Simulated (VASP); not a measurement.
Wanted: the native input for a VASP 6.6.1 run.

* Task: single point
* Functional: r2SCAN
* Potentials or basis: VASP PAW PBE potentials, release 64 (Mg, Se)
* Cutoff: 660 eV
* k mesh: 4 × 4 × 4
* Occupations: gaussian, width 0.01 eV
* Spin: no spin polarisation
* Dipole correction: no
* Further INCAR settings: ALGO = Normal; EDIFF = 1e-06; NBANDS = 11

The system is MgSe.

```xyz
2
Lattice="0.0000 2.9735 2.9735 2.9735 0.0000 2.9735 2.9735 2.9735 0.0000" Properties=species:S:1:pos:R:3 pbc="T T T"
Mg    0.0000    0.0000    0.0000
Se    1.4868    1.4868    1.4868
```

These files were run (other wordings do the same):

POSCAR

```
MgSe
1.0
    0.0000000000      2.9735414855      2.9735414855
    2.9735414855      0.0000000000      2.9735414855
    2.9735414855      2.9735414855      0.0000000000
Mg Se
1 1
Direct
    0.0000000000      0.0000000000      0.0000000000
    0.2500000000      0.2500000000      0.2500000000
```

INCAR.step1

```
ALGO = Normal
EDIFF = 1E-5
ENCUT = 660
GGA = PE
GGA_COMPAT = F
ISMEAR = 0
LASPH = T
LCHARG = F
LREAL = F
LWAVE = T
NBANDS = 11
NELM = 120
PREC = Accurate
SIGMA = 0.01
```

INCAR.step2

```
ALGO = Normal
EDIFF = 1E-6
ENCUT = 660
GGA_COMPAT = F
ISIF = 2
ISMEAR = 0
ISTART = 1
LASPH = T
LCHARG = F
LMIXTAU = T
LREAL = F
LWAVE = F
METAGGA = R2SCAN
NBANDS = 11
NELM = 120
PREC = Accurate
SIGMA = 0.01
```

KPOINTS

```
k-points
0
Gamma
  4 4 4
```

Potentials or basis: VASP PAW PBE potentials, release 64 (Mg, Se).

Command:

```bash
$ cat potpaw_PBE.64/Mg/POTCAR potpaw_PBE.64/Se/POTCAR > POTCAR
$ cp INCAR.step1 INCAR
$ mpirun -np 1 vasp_std > vasp.out
$ cp INCAR.step2 INCAR
$ mpirun -np 1 vasp_std > vasp.out
```

It gave:

The pressure is -0.1 GPa. The band gap on the k mesh is 3.31 eV, direct.

Caveat: the k points lie up to 0.46 Å⁻¹ apart; the PAW data sets were made with another functional, which shifts forces and pressure a little.

Run time: 19 s on 1 thread of Intel(R) Xeon(R) 6975P-C (Granite Rapids), on a shared host, peak memory 0.21 GiB.
